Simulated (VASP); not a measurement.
# W3C4 in VASP: single point with PBE

Aim: the single point of W3C4 with PBE.

Program: VASP 6.6.1. These are calculated values, not measurements. Logs are shortened: lines on timing, memory, paths and dates and some standing lists are left out, and cuts for length are marked.

## 1. The cell of the first run

The cell holds a slab with vacuum, 7 atoms: a = 2.920 Å, b = 2.920 Å, c = 28.998 Å, α = 90.00°, β = 90.00°, γ = 120.00°.

## 2. Single point, PBE

Contents of INCAR:

```
PREC = Accurate
ENCUT = 520
EDIFF = 1E-6
ISMEAR = 1
SIGMA = 0.1
LREAL = False
LASPH = True
NELM = 120
ALGO = Normal
ISIF = 2
LWAVE = False
LCHARG = False
LDIPOL = True
IDIPOL = 3
DIPOL = 0.5 0.5 0.345
GGA = PE
NBANDS = 38
GGA_COMPAT = False
NELMDL = -8
```

Contents of KPOINTS:

```
regular mesh
0
Gamma
  15 15 1
```

Contents of POSCAR:

```
W3C4
1.0
    1.4602435423      2.5292160068      0.0000000000
   -2.9204870847      0.0000000000      0.0000000000
    0.0000000000      0.0000000000     28.9978018962
C W
4 3
Direct
    0.6666666667      0.3333333333      0.2069122350
    0.6666666667      0.3333333333      0.2970808850
    0.6666666667      0.3333333333      0.3931722548
    0.6666666667      0.3333333333      0.4852539449
    0.0000000000      0.0000000000      0.2446853330
    0.0000000000      0.0000000000      0.3450143632
    0.0000000000      0.0000000000      0.4443786263
```

Potentials or basis: VASP PAW PBE potentials, release 64 (C, W_sv).

Started as:

```
cat potpaw_PBE.64/C/POTCAR potpaw_PBE.64/W_sv/POTCAR > POTCAR
mpirun -np 1 vasp_std > vasp.out
```

OUTCAR:

```text
PREC = Accurate
   ENCUT = 520
   EDIFF = 1E-6
   ISMEAR = 1
   LREAL = False
   LASPH = True
   NELM = 120
   ISIF = 2
   GGA = PE
   NELMDL = -8

 ion  position               nearest neighbor table
   1  0.667  0.333  0.207-   5 2.01   5 2.01   5 2.01
   2  0.667  0.333  0.297-   6 2.19   6 2.19   6 2.19   5 2.27   5 2.27   5 2.27
   3  0.667  0.333  0.393-   6 2.19   6 2.19   6 2.19   7 2.25   7 2.25   7 2.25
   4  0.667  0.333  0.485-   7 2.06   7 2.06   7 2.06
   5  0.000  0.000  0.245-   1 2.01   1 2.01   1 2.01   2 2.27   2 2.27   2 2.27   6 2.91
   6  0.000  0.000  0.345-   2 2.19   2 2.19   2 2.19   3 2.19   3 2.19   3 2.19   7 2.88   5 2.91

   7  0.000  0.000  0.444-   4 2.06   4 2.06   4 2.06   3 2.25   3 2.25   3 2.25   6 2.88

  LATTYP: Found a hexagonal cell.
 ALAT       =     2.9204870847
 C/A-ratio  =     9.9290978029

  Lattice vectors:

 A1 = (   1.4602435423,   2.5292160068,   0.0000000000)
 A2 = (  -2.9204870847,   0.0000000000,   0.0000000000)
 A3 = (   0.0000000000,   0.0000000000,  28.9978018962)

Analysis of symmetry for initial positions (statically):
=====================================================================
 Subroutine PRICEL returns:
 Original cell was already a primitive cell.

 Routine SETGRP: Setting up the symmetry group for a
 hexagonal supercell.

 Subroutine GETGRP returns: Found  6 space group operations
 (whereof  6 operations were pure point group operations)
 out of a pool of 24 trial point group operations.

The static configuration has the point symmetry C_3v.

Analysis of symmetry for dynamics (positions and initial velocities):
=====================================================================
 Subroutine PRICEL returns:
 Original cell was already a primitive cell.

 Routine SETGRP: Setting up the symmetry group for a
 hexagonal supercell.

 Subroutine GETGRP returns: Found  6 space group operations
 (whereof  6 operations were pure point group operations)
 out of a pool of 24 trial point group operations.

The dynamic configuration has the point symmetry C_3v.

 Subroutine INISYM returns: Found  6 space group operations
 (whereof  6 operations are pure point group operations),
 and found     1 'primitive' translations

----------------------------------------------------------------------------------------

                                     Primitive cell

  volume of cell :     214.1935

  direct lattice vectors                    reciprocal lattice vectors
     1.460243542  2.529216007  0.000000000     0.000000000  0.395379437  0.000000000
    -2.920487085  0.000000000  0.000000000    -0.342408636  0.197689718  0.000000000
     0.000000000  0.000000000 28.997801896     0.000000000  0.000000000  0.034485372

  length of vectors
     2.920487085  2.920487085 28.997801896     0.395379437  0.395379437  0.034485372

  position of ions in fractional coordinates (direct lattice)
     0.666666667  0.333333333  0.206912235
     0.666666667  0.333333333  0.297080885
     0.666666667  0.333333333  0.393172255
     0.666666667  0.333333333  0.485253945
     0.000000000  0.000000000  0.244685333
     0.000000000  0.000000000  0.345014363
     0.000000000  0.000000000  0.444378626

  ion indices of the primitive-cell ions
   primitive index   ion index
                 1           1
                 2           2
                 3           3
                 4           4
                 5           5
                 6           6
                 7           7

----------------------------------------------------------------------------------------

 KPOINTS: regular mesh

Automatic generation of k-mesh.
 Grid dimensions read from file:
 generate k-points for:   15   15    1

 Generating k-lattice:

  Cartesian coordinates                     Fractional coordinates (reciprocal lattice)
     0.000000000  0.026358629  0.000000000     0.066666667  0.000000000  0.000000000
    -0.022827242  0.013179315  0.000000000     0.000000000  0.066666667  0.000000000
     0.000000000  0.000000000  0.034485372     0.000000000  0.000000000  1.000000000

  Length of vectors
     0.026358629  0.026358629  0.034485372

  Shift w.r.t. Gamma in fractional coordinates (k-lattice)
     0.000000000  0.000000000  0.000000000

 Subroutine IBZKPT returns following result:
 ===========================================

 Found     27 irreducible k-points:

 Following reciprocal coordinates:
            Coordinates               Weight
  0.000000  0.000000  0.000000      1.000000
  0.066667  0.000000  0.000000      6.000000
  0.133333  0.000000  0.000000      6.000000
  0.200000  0.000000  0.000000      6.000000
  0.266667  0.000000  0.000000      6.000000
  0.333333  0.000000  0.000000      6.000000
[... 16 lines left out ...]
  0.333333  0.200000  0.000000     12.000000
  0.400000  0.200000  0.000000      6.000000
 [... further k-points ...]
   k-points           NKPTS =     27   k-points in BZ     NKDIM =     27   number of bands    NBANDS=     38
   number of dos      NEDOS =    301   number of ions     NIONS =      7
   total plane-waves  NPLWV = 124416
   dimension x,y,z NGX =    24 NGY =   24 NGZ =  216
   dimension x,y,z NGXF=    48 NGYF=   48 NGZF=  432
   ions per type =               4   3
   NGX,Y,Z   is equivalent  to a cutoff of  13.66, 13.66, 12.38 a.u.
   NGXF,Y,Z  is equivalent  to a cutoff of  27.32, 27.32, 24.77 a.u.
 SYSTEM =  unknown system
   PREC   = accura    normal or accurate (medium, high low for compatibility)
   ISTART =      0    job   : 0-new  1-cont  2-samecut
   ICHARG =      2    charge: 1-file 2-atom 10-const
   ISPIN  =      1    spin polarized calculation?
   LNONCOLLINEAR =      F non collinear calculations
   LSORBIT =      F    spin-orbit coupling
   LASPH  =      T    aspherical Exc in radial PAW
   ENCUT  =  520.0 eV  38.22 Ry    6.18 a.u.   5.43  5.43 53.92*2*pi/ulx,y,z
   NELM   =    120;   NELMIN=  2; NELMDL= -8     # of ELM steps
   EDIFF  = 0.1E-05   stopping-criterion for ELM
   LREAL  =      F    real-space projection
   EDIFFG = 0.1E-04   stopping-criterion for IOM
   NSW    =      0    number of steps for IOM
   IBRION =     -1    ionic relax: 0-MD 1-quasi-New 2-CG
   NFREE  =      0    steps in history (QN), initial steepest desc. (CG)
   ISIF   =      2    stress and relaxation
   ISYM   =      2    0-nonsym 1-usesym 2-fastsym
   POTIM  = 0.5000    time-step for ionic-motion
   TEBEG  =    0.0;   TEEND  =   0.0 temperature during run
   PSTRESS=    0.0 pullay stress
   NELECT =      58.0000    total number of electrons
   NUPDOWN=      -1.0000    fix difference up-down
   EMIN   =  10.00;   EMAX   =-10.00  energy-range for DOS
   EFERMI =   0.00;   METHOD = LEGACY
   ISMEAR =     1;   SIGMA  =   0.10  broadening in eV -4-tet -1-fermi 0-gaus
   EFERMI_NEDOS =   21; number of points for ismear=-14 and -15
   IALGO  =     38    algorithm
   IMIX   =      4    mixing-type and parameters
     AMIX     =   0.40;   BMIX     =  1.00
     AMIX_MAG =   1.60;   BMIX_MAG =  1.00
  volume/ion in A,a.u.               =      30.60       206.49
  Fermi-wavevector in a.u.,A,eV,Ry     =   1.059129  2.001463 15.262384  1.121754
  Thomas-Fermi vector in A             =   2.194463
   LORBIT       =      0    0 simple, 1 ext, 2 COOP (PROOUT), +10 PAW based schemes
   GGA     = PE    functional components
   LHFCALC =     F    Hartree Fock is set to
   AEXX    =    0.0000 exact exchange contribution
   IVDW    =     0    specifies the selected vdW correction
   LEPSILON=     F    determine dielectric tensor
   LRPA    =     F    only Hartree local field effects (RPA)
 non-spin polarized calculation
 Methfessel and Paxton  Order N= 1 SIGMA  =   0.10
  energy-cutoff  :      520.00
  volume of cell :      214.19
 maximum number of plane-waves:      5891
 NGX is ok and might be reduce to    24
   NGX = 11   NGY = 11   NGZ =107

 dipolmoment           0.000000      0.000000      0.000614 electrons x Angstroem

 number of electron      58.0000002 magnetization

 dipolmoment           0.000000      0.000000     -0.001001 electrons x Angstroem

 Free energy of the ion-electron system (eV)
  ---------------------------------------------------
  ext. energy  EPLUGINS =         0.00000000
  ---------------------------------------------------
  free energy    TOTEN  =       -71.14679183 eV

  energy without entropy =      -71.14480590  energy(sigma->0) =      -71.14612985

 E-fermi :  -0.8645     XC(G=0):  -5.0267

 val. band max:       -0.8776596591   @ k =   0.4667   0.0667   0.0000
 cond. band min:      -0.8517808640   @ k =   0.3333   0.2667   0.0000
 fundamental gap:      0.0258787952
 Fermi energy:        -0.8645359635

 k-point     1 :       0.0000    0.0000    0.0000
  band No.  band energies     occupation
      1     -74.6854      2.00000
      2     -74.6710      2.00000
      3     -74.6398      2.00000
      4     -39.2146      2.00000
      5     -38.9640      2.00000
      6     -38.7702      2.00000
[... 30 lines left out ...]
     37       4.0628      0.00000
     38       4.9296      0.00000

 k-point     2 :       0.0667    0.0000    0.0000
  band No.  band energies     occupation
      1     -74.6830      2.00000
      2     -74.6687      2.00000
      3     -74.6374      2.00000
      4     -39.2080      2.00000
      5     -38.9582      2.00000
      6     -38.7656      2.00000
[... 30 lines left out ...]
     37       4.2844      0.00000
     38       4.7759      0.00000
[... 859 lines left out ...]
     37       4.5416      0.00000
     38       4.9406      0.00000

 k-point    24 :       0.4000    0.2000    0.0000
  band No.  band energies     occupation
      1     -74.6253      2.00000
      2     -74.6109      2.00000
      3     -74.5796      2.00000
      4     -39.3852      2.00000
      5     -39.3040      2.00000
      6     -39.2234      2.00000
[... 30 lines left out ...]
     37       4.9312      0.00000
     38       4.9983      0.00000

 [... further k-points ...]

------------------------ aborting loop because EDIFF is reached ----------------------------------------

 vacuum level on the upper side and lower side of the slab       (xc-potential included)        -0.169        -0.142

  FORCE on cell =-STRESS in cart. coord.  units (eV):
  Direction    XX          YY          ZZ          XY          YZ          ZX
  --------------------------------------------------------------------------------------
  -------------------------------------------------------------------------------------
  Total        6.7421699      6.7421699     -1.1647544     -0.0000000      0.0000000     -0.0000000
  in kB       50.4317441     50.4317441     -8.7124172     -0.0000000      0.0000000     -0.0000000
  external PRESSURE =      30.7170237 kB  Pullay stress =       0.0000000 kB

 VOLUME and BASIS-vectors are now :
 -----------------------------------------------------------------------------
  energy-cutoff  :      520.00
  volume of cell :      214.19
      direct lattice vectors                 reciprocal lattice vectors
     1.460243542  2.529216007  0.000000000     0.000000000  0.395379437  0.000000000
    -2.920487085  0.000000000  0.000000000    -0.342408636  0.197689718  0.000000000
     0.000000000  0.000000000 28.997801896     0.000000000  0.000000000  0.034485372

 POSITION                                       TOTAL-FORCE (eV/Angst)
 -----------------------------------------------------------------------------------
      0.00000      1.68614      6.00000        -0.000000      0.000000     -0.042617
      0.00000      1.68614      8.61469         0.000000      0.000000     -0.049376
      0.00000      1.68614     11.40113         0.000000      0.000000     -0.198739
      0.00000      1.68614     14.07130        -0.000000      0.000000     -1.740598
      0.00000      0.00000      7.09534         0.000000     -0.000000      0.047994
      0.00000      0.00000     10.00466        -0.000000      0.000000     -0.146443
      0.00000      0.00000     12.88600        -0.000000     -0.000000      2.129779
 -----------------------------------------------------------------------------------
    total drift:                               -0.000000     -0.000000     -0.000201

  FREE ENERGIE OF THE ION-ELECTRON SYSTEM (eV)
  ---------------------------------------------------
  free  energy   TOTEN  =       -71.1467918311 eV

  energy  without entropy=      -71.1448058958  energy(sigma->0) =      -71.14612985

 vacuum level on the upper side and lower side of the slab         5.238         5.266
```

It took 10 min on 1 thread of Intel Xeon 8481C, shared host; peak memory 0.45 GiB.

Results:

```yaml
Free_energy: -71.1468 eV
Largest_force: 2.130 eV/Å
Band_gap_on_the_k_mesh: zero (bands 29 and 30 overlap by 0.78 eV)
```

Forces in eV/Å, atoms in the order of the input:
```
C    0.000  0.000 -0.043
C    0.000  0.000 -0.049
C    0.000  0.000 -0.199
C    0.000  0.000 -1.741
W    0.000  0.000  0.048
W    0.000  0.000 -0.146
W    0.000  0.000  2.130
```

Levels at points of the mesh, in eV from the Fermi level:
```csv
k point,band 25,band 26,band 27,band 28,band 29,band 30,band 31,band 32,band 33,band 34
"(0.00, 0.00, 0.00)",-2.18,-1.49,-1.49,0.07,0.62,0.62,1.18,2.09,2.09,2.73
```

Caveat: spin-orbit coupling is left out, which moves the levels of the heavy elements.

The gap in the log of VASP goes by the Fermi energy; the results here count the filled bands.